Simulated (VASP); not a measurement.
## Mo: single point with PBE

The system is Mo.

```xyz
1
Lattice="0.0000 1.9876 1.9876 1.9876 0.0000 1.9876 1.9876 1.9876 0.0000" Properties=species:S:1:pos:R:3 pbc="T T T"
Mo    0.0000    0.0000    0.0000
```

This cell differs from its parent crystal: volume scaled by 0.98.

```yaml
Program: VASP 6.6.1
Task: single point
Functional: PBE
Potentials_or_basis: VASP PAW PBE potentials, release 64 (Mo_sv)
Cutoff: 520 eV
k_mesh: 18 × 18 × 18
Occupations: fermi-dirac, width 0.05 eV
Spin: no spin polarisation
```

```yaml
Pressure: 5.6 GPa
Band_gap_on_the_k_mesh: zero (band 7 reaches 16.19 eV, above the bottom of band 8 at 11.36 eV)
```

Levels at points of the mesh, in eV from the Fermi level:
```csv
k point,band 3,band 4,band 5,band 6,band 7,band 8,band 9,band 10,band 11,band 12
"(0.00, 0.00, 0.00)",-33.99,-33.99,-6.78,-0.73,-0.73,-0.73,2.03,2.03,13.12,18.48
"(0.50, 0.00, 0.00)",-34.17,-34.17,-4.69,-0.92,-0.92,1.64,4.15,4.15,11.41,12.82
"(0.50, 0.50, 0.00)",-34.48,-34.48,-5.07,-4.38,4.11,4.16,4.75,4.75,12.66,12.66
```

It took 2.1 min on 1 thread of AMD EPYC 7R13 (shared host), peak memory 0.13 GiB.
